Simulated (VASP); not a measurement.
SrO, 4 atoms in the cell. It takes space group P4/nmm (No. 129, tetragonal). Conventional cell: a = 4.486 Å, b = 4.486 Å, c = 3.597 Å, α = 90.00°, β = 90.00°, γ = 90.00°. Sr (site symmetry 4mm) has 4 O at 2.44 Å within 3.2 Å. O (site symmetry -4m2) has 4 Sr at 2.44 Å and 4 O at 3.17 Å within 3.2 Å. 

| Item | Value |
| --- | --- |
| Program | VASP 6.6.1 |
| Task | single point |
| Functional | r2SCAN |
| Potentials or basis | VASP PAW PBE potentials, release 64 (Sr_sv, O) |
| Cutoff | 520 eV |
| k mesh | 8 × 8 × 10 |
| Occupations | gaussian, width 0.05 eV |
| Spin | no spin polarisation |
| Dipole correction | no |
| Further INCAR settings | ALGO = Normal; EDIFF = 1e-06; NBANDS = 24 |

Potentials or basis: VASP PAW PBE potentials, release 64 (Sr_sv, O).

Run with:

```sh
$ cat potpaw_PBE.64/Sr_sv/POTCAR potpaw_PBE.64/O/POTCAR > POTCAR
$ cp INCAR.step1 INCAR
$ mpirun -np 1 vasp_std > vasp.out
$ cp INCAR.step2 INCAR
$ mpirun -np 1 vasp_std > vasp.out
```

Hardware: 1 thread of Oxide Virtual Turin-like Processor, with other jobs on the host.

Q: How long does it take, and how much memory?

A: It took 11 min on 1 thread of Oxide Virtual Turin-like Processor (shared host), peak memory 0.25 GiB. Counts: k points 90.
